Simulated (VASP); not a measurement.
Ga2PtS4: single point with PBE

Crystal: Ga2PtS4.

```xyz
7
Lattice="4.4889 0.0000 0.0000 -2.2445 3.8875 0.0000 0.0000 0.0000 7.6679" Properties=species:S:1:pos:R:3 pbc="T T T"
Ga    0.0000    2.5917    3.8339
Ga    2.2445    1.2958    3.8339
Pt    0.0000    0.0000    3.8339
S     0.0000    0.0000    6.2268
S     0.0000    0.0000    1.4410
S     0.0000    2.5917    0.0000
S     2.2445    1.2958    0.0000
```

The cell was generated, and may not be a known phase.

```
Program             : VASP 6.6.1
Task                : single point
Functional          : PBE
Potentials or basis : VASP PAW PBE potentials, release 64 (Ga_d, Pt, S)
Cutoff              : 500 eV
k mesh              : 3 × 3 × 2
Occupations         : gaussian, width 0.15 eV
Spin                : no spin polarisation
```

- Pressure: 0.1 GPa
- Largest force: 0.032 eV/Å
- Band gap on the k mesh: zero (bands 30 and 31 overlap by 0.16 eV)

Forces in eV/Å, atoms in the order of the input:
```
Ga   0.000  0.000  0.000
Ga   0.000  0.000  0.000
Pt   0.000  0.000  0.000
S    0.000  0.000  0.032
S    0.000  0.000 -0.032
S    0.000  0.000  0.000
S    0.000  0.000  0.000
```

Stress tensor (GPa, compression positive):
```
0.04 0.00 0.00
0.00 0.04 0.00
0.00 0.00 0.29
```

Levels at points of the mesh, in eV from the Fermi level:
| k point | band 26 | band 27 | band 28 | band 29 | band 30 | band 31 | band 32 | band 33 |
| --- | --- | --- | --- | --- | --- | --- | --- | --- |
| (0.00, 0.00, 0.00) | -2.43 | -1.02 | -1.02 | -0.63 | -0.38 | 0.24 | 0.81 | 0.81 |
| (0.00, 0.00, 0.50) | -2.72 | -2.11 | -2.11 | -0.96 | 0.07 | 0.17 | 1.77 | 1.98 |

It took 90 s on 1 thread of Intel Xeon 8481C (shared host), peak memory 0.26 GiB.

Caveat: the k points lie up to 0.54 Å⁻¹ apart; spin-orbit coupling is left out, which moves the levels of the heavy elements.
